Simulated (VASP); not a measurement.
# Si2W (Fm-3m) in VASP: further runs

The runs below take Si2W through single point, with PBE.

Everything below comes from runs of VASP 6.6.1. Logs are shortened: lines on timing, memory, paths and dates and some standing lists are left out, and cuts for length are marked.

**1. The cell of the first run**

It takes space group Fm-3m (No. 225, cubic). Conventional cell: a = 5.890 Å, b = 5.890 Å, c = 5.890 Å, α = 90.00°, β = 90.00°, γ = 90.00°. Within 3.4 Å of Si (site symmetry -43m) lie 4 W at 2.55 Å and 6 Si at 2.95 Å. W (site symmetry m-3m) has 8 Si at 2.55 Å within 3.4 Å.

The cell was generated, and may not be a known phase.

**2. Single point, PBE**

INCAR reads:

```
SYSTEM = Si2W
ALGO = Normal ; EDIFF = 1E-6
ENCUT = 500 ; GGA = PE
GGA_COMPAT = .False. ; ISIF = 2
ISMEAR = 0 ; LASPH = .True.
LCHARG = .False. ; LREAL = .False.
LWAVE = .False. ; NBANDS = 18
NELM = 120 ; PREC = Accurate
SIGMA = 0.1
```

KPOINTS reads:

```
k-points
0
Gamma
  14 14 14
  0 0 0
```

POSCAR reads:

```
Si2W
1.0
    0.0000000000      2.9451335291      2.9451335291
    2.9451335291      0.0000000000      2.9451335291
    2.9451335291      2.9451335291      0.0000000000
Si W
2 1
Direct
    0.2500000000      0.2500000000      0.2500000000
    0.7500000000      0.7500000000      0.7500000000
    0.0000000000      0.0000000000      0.0000000000
```

Potentials or basis: VASP PAW PBE potentials, release 64 (Si, W_sv).

Launch:

```console
$ cat potpaw_PBE.64/Si/POTCAR potpaw_PBE.64/W_sv/POTCAR > POTCAR
$ mpirun -np 1 vasp_std > vasp.out
```

OUTCAR:

```text
SYSTEM = Si2W
   EDIFF = 1E-6
   ENCUT = 500
   GGA = PE
   ISIF = 2
   ISMEAR = 0
   LASPH = .True.
   LREAL = .False.
   NELM = 120
   PREC = Accurate

 ion  position               nearest neighbor table
   1  0.250  0.250  0.250-   3 2.55   3 2.55   3 2.55   3 2.55   2 2.95   2 2.95   2 2.95   2 2.95
                             2 2.95   2 2.95
   2  0.750  0.750  0.750-   3 2.55   3 2.55   3 2.55   3 2.55   1 2.95   1 2.95   1 2.95   1 2.95
                             1 2.95   1 2.95
   3  0.000  0.000  0.000-   1 2.55   2 2.55   2 2.55   2 2.55   2 2.55   1 2.55   1 2.55   1 2.55

  LATTYP: Found a face centered cubic cell.
 ALAT       =     5.8902670582

  Lattice vectors:

 A1 = (   0.0000000000,   2.9451335291,   2.9451335291)
 A2 = (   2.9451335291,   0.0000000000,   2.9451335291)
 A3 = (   2.9451335291,   2.9451335291,   0.0000000000)

Analysis of symmetry for initial positions (statically):
=====================================================================
 Subroutine PRICEL returns:
 Original cell was already a primitive cell.

 Routine SETGRP: Setting up the symmetry group for a
 face centered cubic supercell.

 Subroutine GETGRP returns: Found 48 space group operations
 (whereof 48 operations were pure point group operations)
 out of a pool of 48 trial point group operations.

The static configuration has the point symmetry O_h .

Analysis of symmetry for dynamics (positions and initial velocities):
=====================================================================
 Subroutine PRICEL returns:
 Original cell was already a primitive cell.

 Routine SETGRP: Setting up the symmetry group for a
 face centered cubic supercell.

 Subroutine GETGRP returns: Found 48 space group operations
 (whereof 48 operations were pure point group operations)
 out of a pool of 48 trial point group operations.

The dynamic configuration has the point symmetry O_h .

 Subroutine INISYM returns: Found 48 space group operations
 (whereof 48 operations are pure point group operations),
 and found     1 'primitive' translations

----------------------------------------------------------------------------------------

                                     Primitive cell

  volume of cell :      51.0911

  direct lattice vectors                    reciprocal lattice vectors
     0.000000000  2.945133529  2.945133529    -0.169771589  0.169771589  0.169771589
     2.945133529  0.000000000  2.945133529     0.169771589 -0.169771589  0.169771589
[... 87 lines left out ...]
   EDIFF  = 0.1E-05   stopping-criterion for ELM
   LREAL  =      F    real-space projection
   EDIFFG = 0.1E-04   stopping-criterion for IOM
   NSW    =      0    number of steps for IOM
   IBRION =     -1    ionic relax: 0-MD 1-quasi-New 2-CG
   NFREE  =      0    steps in history (QN), initial steepest desc. (CG)
   ISIF   =      2    stress and relaxation
   ISYM   =      2    0-nonsym 1-usesym 2-fastsym
   POTIM  = 0.5000    time-step for ionic-motion
   TEBEG  =    0.0;   TEEND  =   0.0 temperature during run
   PSTRESS=    0.0 pullay stress
   NELECT =      22.0000    total number of electrons
   NUPDOWN=      -1.0000    fix difference up-down
   EMIN   =  10.00;   EMAX   =-10.00  energy-range for DOS
   EFERMI =   0.00;   METHOD = LEGACY
   ISMEAR =     0;   SIGMA  =   0.10  broadening in eV -4-tet -1-fermi 0-gaus
   EFERMI_NEDOS =   21; number of points for ismear=-14 and -15
   IALGO  =     38    algorithm
   IMIX   =      4    mixing-type and parameters
     AMIX     =   0.40;   BMIX     =  1.00
     AMIX_MAG =   1.60;   BMIX_MAG =  1.00
  volume/ion in A,a.u.               =      17.03       114.93
  Fermi-wavevector in a.u.,A,eV,Ry     =   1.236234  2.336144 20.793442  1.528275
  Thomas-Fermi vector in A             =   2.370851
   LORBIT       =      0    0 simple, 1 ext, 2 COOP (PROOUT), +10 PAW based schemes
   GGA     = PE    functional components
   LHFCALC =     F    Hartree Fock is set to
   AEXX    =    0.0000 exact exchange contribution
   IVDW    =     0    specifies the selected vdW correction
   LEPSILON=     F    determine dielectric tensor
   LRPA    =     F    only Hartree local field effects (RPA)
 non-spin polarized calculation
 Gauss-broadening in eV      SIGMA  =   0.10
  energy-cutoff  :      500.00
  volume of cell :       51.09
 maximum number of plane-waves:      1317
   NGX = 15   NGY = 15   NGZ = 15

 number of electron      21.9999997 magnetization

 Free energy of the ion-electron system (eV)
  ---------------------------------------------------
  ext. energy  EPLUGINS =         0.00000000
  ---------------------------------------------------
  free energy    TOTEN  =       -22.25016687 eV

  energy without entropy =      -22.23804751  energy(sigma->0) =      -22.24410719

 E-fermi :   8.4439     XC(G=0): -11.1813

 val. band max:        8.4426730520   @ k =   0.4286   0.2857   0.0714
 cond. band min:       8.4477537257   @ k =  -0.3571   0.4286   0.0714
 fundamental gap:      0.0050806737
 Fermi energy:         8.4438715398

 k-point     1 :       0.0000    0.0000    0.0000
  band No.  band energies     occupation
      1     -64.9213      2.00000
      2     -29.2414      2.00000
      3     -29.2414      2.00000
      4     -29.2414      2.00000
      5      -3.4708      2.00000
      6       4.0052      2.00000
[... 481 lines left out ...]
      5      -2.4530      2.00000
      6       1.9855      2.00000
[... 10 lines left out ...]
     17      14.2982      0.00000
     18      15.3295      0.00000

 [... further k-points ...]

------------------------ aborting loop because EDIFF is reached ----------------------------------------

  FORCE on cell =-STRESS in cart. coord.  units (eV):
  Direction    XX          YY          ZZ          XY          YZ          ZX
  --------------------------------------------------------------------------------------
  -------------------------------------------------------------------------------------
  Total        0.0106140      0.0106140      0.0106140     -0.0000000      0.0000000     -0.0000000
  in kB        0.3328484      0.3328484      0.3328484     -0.0000000      0.0000000     -0.0000000
  external PRESSURE =       0.3328484 kB  Pullay stress =       0.0000000 kB

 VOLUME and BASIS-vectors are now :
 -----------------------------------------------------------------------------
  energy-cutoff  :      500.00
  volume of cell :       51.09
      direct lattice vectors                 reciprocal lattice vectors
     0.000000000  2.945133529  2.945133529    -0.169771589  0.169771589  0.169771589
     2.945133529  0.000000000  2.945133529     0.169771589 -0.169771589  0.169771589
     2.945133529  2.945133529  0.000000000     0.169771589  0.169771589 -0.169771589

 POSITION                                       TOTAL-FORCE (eV/Angst)
 -----------------------------------------------------------------------------------
      1.47257      1.47257      1.47257         0.000000      0.000000      0.000000
      4.41770      4.41770      4.41770        -0.000000     -0.000000     -0.000000
      0.00000      0.00000      0.00000        -0.000000     -0.000000     -0.000000
 -----------------------------------------------------------------------------------
    total drift:                                0.000000     -0.000000     -0.000000

  FREE ENERGIE OF THE ION-ELECTRON SYSTEM (eV)
  ---------------------------------------------------
  free  energy   TOTEN  =       -22.2501668685 eV

  energy  without entropy=      -22.2380475095  energy(sigma->0) =      -22.24410719
```

stdout:

```text
POSCAR found type information on POSCAR SiW
 POSCAR found :  2 types and       3 ions
 scaLAPACK will be used
 LDA part: xc-table for (Slater+PW92), standard interpolation
 POSCAR, INCAR and KPOINTS ok, starting setup
 FFT: planning ... GRIDC
 FFT: planning ... GRID_SOFT
 FFT: planning ... GRID
 WAVECAR not read
 entering main loop
```

It took 64 s on 1 thread of Intel Xeon (Emerald Rapids), shared host; peak memory 0.23 GiB.

Results:

```yaml
Free_energy: -22.2502 eV
Pressure: 0.0 GPa
Band_gap_on_the_k_mesh: zero (bands 11 and 12 overlap by 1.59 eV)
```

Caveat: spin-orbit coupling is left out, which moves the levels of the heavy elements.

**3. Single point, PBE**

This run uses another cell than the first one, of 13.72 Å³/atom.

INCAR reads:

```
SYSTEM = Si2W
PREC = Accurate
ENCUT = 500
EDIFF = 1E-6
ISMEAR = 0
SIGMA = 0.1
LREAL = .FALSE.
LASPH = .TRUE.
NELM = 120
ALGO = Normal
ISIF = 2
LWAVE = .FALSE.
LCHARG = .FALSE.
GGA = PE
NBANDS = 18
GGA_COMPAT = .FALSE.
```

KPOINTS reads:

```
regular mesh
0
G
  6 6 6
  0 0 0
```

POSCAR reads:

```
Si2W
1.0
    0.0000000000      2.7402924800      2.7402924800
    2.7402924800      0.0000000000      2.7402924800
    2.7402924800      2.7402924800      0.0000000000
Si W
2 1
Direct
    0.2500000000      0.2500000000      0.2500000000
    0.7500000000      0.7500000000      0.7500000000
    0.0000000000      0.0000000000      0.0000000000
```

Potentials or basis: VASP PAW PBE potentials, release 64 (Si, W_sv).

Launch:

```console
$ cat potpaw_PBE.64/Si/POTCAR potpaw_PBE.64/W_sv/POTCAR > POTCAR
$ mpirun -np 1 vasp_std > vasp.out
```

OUTCAR:

```text
SYSTEM = Si2W
   PREC = Accurate
   ENCUT = 500
   EDIFF = 1E-6
   ISMEAR = 0
   LREAL = .FALSE.
   LASPH = .TRUE.
   NELM = 120
   ISIF = 2
   GGA = PE

 ion  position               nearest neighbor table
   1  0.250  0.250  0.250-   3 2.37   3 2.37   3 2.37   3 2.37   2 2.74   2 2.74   2 2.74   2 2.74
                             2 2.74   2 2.74
   2  0.750  0.750  0.750-   3 2.37   3 2.37   3 2.37   3 2.37   1 2.74   1 2.74   1 2.74   1 2.74
                             1 2.74   1 2.74
   3  0.000  0.000  0.000-   2 2.37   2 2.37   2 2.37   1 2.37   1 2.37   1 2.37   2 2.37   1 2.37

  LATTYP: Found a face centered cubic cell.
 ALAT       =     5.4805849600
[... 521 lines left out ...]
  --------------------------------------------------------------------------------------
  -------------------------------------------------------------------------------------
  Total       11.8755667     11.8755667     11.8755667     -0.0000000      0.0000000     -0.0000000
  in kB      462.3215897    462.3215897    462.3215897     -0.0000000      0.0000000     -0.0000000
  external PRESSURE =     462.3215897 kB  Pullay stress =       0.0000000 kB

 VOLUME and BASIS-vectors are now :
 -----------------------------------------------------------------------------
  energy-cutoff  :      500.00
  volume of cell :       41.15
      direct lattice vectors                 reciprocal lattice vectors
     0.000000000  2.740292480  2.740292480    -0.182462275  0.182462275  0.182462275
     2.740292480  0.000000000  2.740292480     0.182462275 -0.182462275  0.182462275
     2.740292480  2.740292480  0.000000000     0.182462275  0.182462275 -0.182462275

 POSITION                                       TOTAL-FORCE (eV/Angst)
 -----------------------------------------------------------------------------------
      1.37015      1.37015      1.37015        -0.000000     -0.000000     -0.000000
      4.11044      4.11044      4.11044         0.000000      0.000000      0.000000
      0.00000      0.00000      0.00000        -0.000000      0.000000      0.000000
 -----------------------------------------------------------------------------------
    total drift:                               -0.000000     -0.000000      0.000000

  FREE ENERGIE OF THE ION-ELECTRON SYSTEM (eV)
  ---------------------------------------------------
  free  energy   TOTEN  =       -20.9868631828 eV

  energy  without entropy=      -20.9826557164  energy(sigma->0) =      -20.98475945
```

OSZICAR:

```text
N       E                     dE             d eps       ncg     rms          rms(c)
DAV:   1     0.141453569440E+03    0.14145E+03   -0.10687E+04   576   0.120E+03
DAV:   2    -0.159493366795E+02   -0.15740E+03   -0.15326E+03   654   0.322E+02
DAV:   3    -0.212894132259E+02   -0.53401E+01   -0.52677E+01   696   0.536E+01
DAV:   4    -0.213448531614E+02   -0.55440E-01   -0.55320E-01   702   0.577E+00
DAV:   5    -0.213454620525E+02   -0.60889E-03   -0.60882E-03   708   0.645E-01    0.309E+01
DAV:   6    -0.210821967502E+02    0.26327E+00   -0.66706E-01   680   0.614E+00    0.149E+01
DAV:   7    -0.209966139184E+02    0.85583E-01   -0.93158E-02   682   0.188E+00    0.470E+00
DAV:   8    -0.209865076121E+02    0.10106E-01   -0.19111E-02   722   0.114E+00    0.205E-01
DAV:   9    -0.209867894450E+02   -0.28183E-03   -0.83181E-04   654   0.197E-01    0.132E-01
DAV:  10    -0.209868629352E+02   -0.73490E-04   -0.16239E-04   614   0.941E-02    0.918E-03
DAV:  11    -0.209868631828E+02   -0.24765E-06   -0.36169E-06   690   0.175E-02
   1 F= -.20986863E+02 E0= -.20984759E+02  d E =-.420747E-02
```

stdout:

```text
POSCAR found type information on POSCAR SiW
 POSCAR found :  2 types and       3 ions
 scaLAPACK will be used
 LDA part: xc-table for (Slater+PW92), standard interpolation
 POSCAR, INCAR and KPOINTS ok, starting setup
 FFT: planning ... GRIDC
 FFT: planning ... GRID_SOFT
 FFT: planning ... GRID
 WAVECAR not read
 entering main loop
```

It took 6.9 s on 1 thread of Intel Xeon 8481C, shared host; peak memory 0.16 GiB.

What came out:

| Quantity | Value |
| --- | --- |
| Free energy | -20.9869 eV |
| Pressure | 46.2 GPa |
| Band gap on the k mesh | zero (bands 11 and 12 overlap by 2.02 eV) |

Levels at points of the mesh, in eV from the Fermi level:
```tsv
k point	band 8	band 9	band 10	band 11	band 12	band 13	band 14	band 15
(0.00, 0.00, 0.00)	-5.66	-1.67	-1.67	-1.31	3.76	3.76	3.76	5.35
(0.50, 0.00, 0.00)	-4.93	-2.14	-0.60	-0.60	-0.39	-0.39	1.04	8.01
(0.50, 0.50, 0.00)	-3.49	-3.49	-1.71	-1.43	-1.43	0.38	6.49	7.23
```

Caveat: the cell stands under pressure; spin-orbit coupling is left out, which moves the levels of the heavy elements.

The gap in the log of VASP goes by the Fermi energy; the results here count the filled bands.